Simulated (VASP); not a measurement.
## B2SbN: single point with r2SCAN

The system is B2SbN.

```xyz
4
Lattice="3.2182 0.0000 0.0000 0.0000 3.2182 0.0000 0.0000 0.0000 4.6919" Properties=species:S:1:pos:R:3 pbc="T T T"
N     0.0000    0.0000    0.0000
B     0.0000    1.6091    3.8598
B     1.6091    0.0000    0.8321
Sb    1.6091    1.6091    2.3459
```

```
Program                : VASP 6.6.1
Task                   : single point
Functional             : r2SCAN
Potentials or basis    : VASP PAW PBE potentials, release 64 (N, B, Sb)
Cutoff                 : 660 eV
k mesh                 : 6 × 6 × 4
Occupations            : fermi-dirac, width 0.02 eV
Spin                   : no spin polarisation
Dipole correction      : no
Further INCAR settings : ALGO = Normal; EDIFF = 1e-06; NBANDS = 16
```

```
Pressure               : -7.8 GPa
Largest force          : 0.129 eV/Å
Band gap on the k mesh : zero (bands 8 and 9 overlap by 0.40 eV)
```

Forces in eV/Å, atoms in the order of the input:
```
N    0.000  0.000  0.000
B    0.000  0.000 -0.129
B    0.000  0.000  0.129
Sb   0.000  0.000  0.000
```

Stress tensor (GPa, compression positive):
```
-7.70  0.00  0.00
 0.00 -7.70  0.00
 0.00  0.00 -8.03
```

Levels at points of the mesh, in eV from the Fermi level:
```
           k point  band 6  band 7  band 8  band 9  band 10  band 11
(0.00, 0.00, 0.00)   -1.49   -0.89    0.38    0.38     1.75     3.82
(0.50, 0.00, 0.00)   -5.83   -5.54   -0.34    1.74     3.60     3.75
(0.50, 0.50, 0.00)   -5.26   -5.26   -3.65    1.01     1.32     1.72
(0.00, 0.00, 0.50)   -4.55   -0.90   -0.90    0.44     1.49     4.93
(0.50, 0.00, 0.50)   -3.27   -2.77   -0.07    0.00     3.71     3.95
(0.50, 0.50, 0.50)   -6.48   -6.32   -5.99    3.94     4.09     4.09
```

It took 89 s on 1 thread of Intel Xeon 8481C (shared host), peak memory 0.2 GiB.

Caveat: the cell stands under tension; semilocal functionals underestimate gaps, and a narrow one can read as zero; the PAW data sets were made with another functional, which shifts forces and pressure a little; spin-orbit coupling is left out, which moves the levels of the heavy elements.
